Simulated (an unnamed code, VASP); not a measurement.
# One calculation of NbZn3, two programs

```
Nb Zn
1.0
     3.93400    0.03934    0.03934
     0.03934    3.93400    0.03934
     0.03934    0.03934    3.93400
Nb Zn
1 3
Direct
  0.00000 0.00000 0.00000
  0.00000 0.50000 0.50000
  0.50000 0.00000 0.50000
  0.50000 0.50000 0.00000
```

Change from the starting cell: equal xy, yz and zx shear strains of +2 %, crystal datasets.

Alike in both runs: task electric field gradients; functional PBEsol; k mesh 10 × 10 × 10; occupations fermi-dirac, width 0.05 eV; no spin polarisation.

|  | VASP | unnamed code |
| --- | --- | --- |
| version | VASP 6.6.1 | unnamed code |
| potentials or method | VASP PAW PBE potentials, release 64 (Nb_sv, Zn), cutoff 520 eV | all-electron PAW with datasets made for the crystal, scalar-relativistic |

The unnamed code gave:

```
pressure (GPa)                                                : -5.3
traceless stress, the component that is largest in VASP (GPa) : -1.80
size of Vzz on the site where it differs most (V/Å²)          : 64.2
```

Task: What did VASP give for the same quantities?

Result: Pressure (GPa): -5.0; traceless stress, the component that is largest in VASP (GPa): -1.81; size of Vzz on the site where it differs most (V/Å²): 61.4.

VASP's potentials were made for PBE, not for PBEsol. The unnamed code ran all-electron here, and VASP with PAW potentials.

How long it took:

- unnamed code: 45 s of wall time on 1 thread of an Arm Neoverse V1, started by `dft run input.yaml --threads 1 --pin off --max-ram 4096MiB --backend cpu --events-out ev --progress --plain --runs-dir out`.

Each time is that of a single run on a shared host, so it is rough. A time includes anything else that the run computed. The unnamed code was a development build.
